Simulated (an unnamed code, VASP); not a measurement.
**Li2O in VASP and in the unnamed code**

Contents of INCAR:

```
ALGO = Normal
EDIFF = 1E-6
ENCUT = 750
GGA = PS
GGA_COMPAT = False
ISIF = 2
ISMEAR = 0
LASPH = True
LCHARG = False
LREAL = False
LWAVE = False
NBANDS = 13
NELM = 120
PREC = Accurate
SIGMA = 0.05
```

File KPOINTS:

```
k-points
0
Gamma
  8 8 8
```

File POSCAR:

```
Li2O
1.0
    0.0000000000      2.3095000000      2.3095000000
    2.3095000000      0.0000000000      2.3095000000
    2.3095000000      2.3095000000      0.0000000000
Li O
2 1
Direct
    0.2500000000      0.2500000000      0.2500000000
    0.7500000000      0.7500000000      0.7500000000
    0.0081186404      0.0081186404     -0.0081186404
```

Input for the unnamed code:

```yaml
crystal:
  lattice:
    - [0.0, 2.3095, 2.3095]
    - [2.3095, 0.0, 2.3095]
    - [2.3095, 2.3095, 0.0]
  atoms:
    - { symbol: Li, position: [0.25, 0.25, 0.25] }
    - { symbol: Li, position: [0.75, 0.75, 0.75] }
    - { symbol: O, position: [0.0081186404, 0.0081186404, -0.0081186404] }
basis:
  ecutwfc: 420
kpoints:
  mp_grid: { grid: [8, 8, 8] }
hamiltonian:
  xc: pbesol
scf:
  occupations: { method: gaussian, width: 0.05 }
output:
  forces: true
  stress: true
  eigenvalues: true
```

Change from the starting cell: all O atoms moved +0.037 Å, as atom 3 along Cartesian [0 0 1].

Alike in both runs: task single point; functional PBEsol; k mesh 8 × 8 × 8; occupations gaussian, width 0.05 eV; no spin polarisation.

|  | VASP | unnamed code |
| --- | --- | --- |
| version | VASP 6.6.1 | unnamed code |
| potentials or method | VASP PAW PBE potentials, release 64 (Li_sv, O) | scalar-relativistic, plane waves, PAW |
| plane-wave cutoff (eV) | 750 | 420 |
| valence electrons in the cell | 12 | 12 |

```tsv
	VASP	unnamed code	unnamed code less VASP
gap on the k mesh at the Fermi level (eV)	4.82	4.83	+0.010
least direct gap on the mesh (eV)	5.15	5.15	0.000
pressure (GPa)	-1.9	-1.9	-0.05
rms of the force components (eV/Å)	0.078	0.075	-0.0033
```

VASP's potentials were made for PBE, not for PBEsol. Atom by atom the forces differ by 0.003 eV/Å (rms over components).
